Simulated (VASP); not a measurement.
Set up this calculation in VASP 6.6.1, as the native input.

- Task: single point
- Functional: LDA
- Potentials or basis: VASP PAW LDA potentials, release 64 (Hf_pv, C)
- Cutoff: 600 eV
- k mesh: 17 × 17 × 17
- Occupations: fermi-dirac, width 0.08 eV
- Spin: no spin polarisation
- Dipole correction: no
- Further INCAR settings: ALGO = Normal; EDIFF = 1e-06; NBANDS = 14

The structure of HfC (rocksalt type) lies in POSCAR:

```
HfC
1.0
    0.0000000000      1.9702841091      1.9702841091
    1.9702841091      0.0000000000      1.9702841091
    1.9702841091      1.9702841091      0.0000000000
Hf C
1 1
Direct
    0.0000000000      0.0000000000      0.0000000000
    0.5000000000      0.5000000000      0.5000000000
```

These files were run (other wordings do the same):

INCAR

```
PREC = Accurate
ENCUT = 600
EDIFF = 1E-6
ISMEAR = -1
SIGMA = 0.08
LREAL = False
LASPH = True
NELM = 120
ALGO = Normal
ISIF = 2
LWAVE = False
LCHARG = False
NBANDS = 14
GGA_COMPAT = False
```

KPOINTS

```
regular mesh
0
Gamma
  17 17 17
```

Potentials or basis: VASP PAW LDA potentials, release 64 (Hf_pv, C).

Run with:

```console
$ cat potpaw_LDA.64/Hf_pv/POTCAR potpaw_LDA.64/C/POTCAR > POTCAR
$ mpirun -np 1 vasp_std > vasp.out
```

It gave:

```yaml
Pressure: 289.9 GPa
Band_gap_on_the_k_mesh: zero (bands 7 and 8 overlap by 1.54 eV)
```

Caveat: the cell stands under pressure; spin-orbit coupling is left out, which moves the levels of the heavy elements.

Wall time 35 s on 1 thread of Intel Xeon 8481C, with other jobs on the host, peak memory 0.17 GiB.
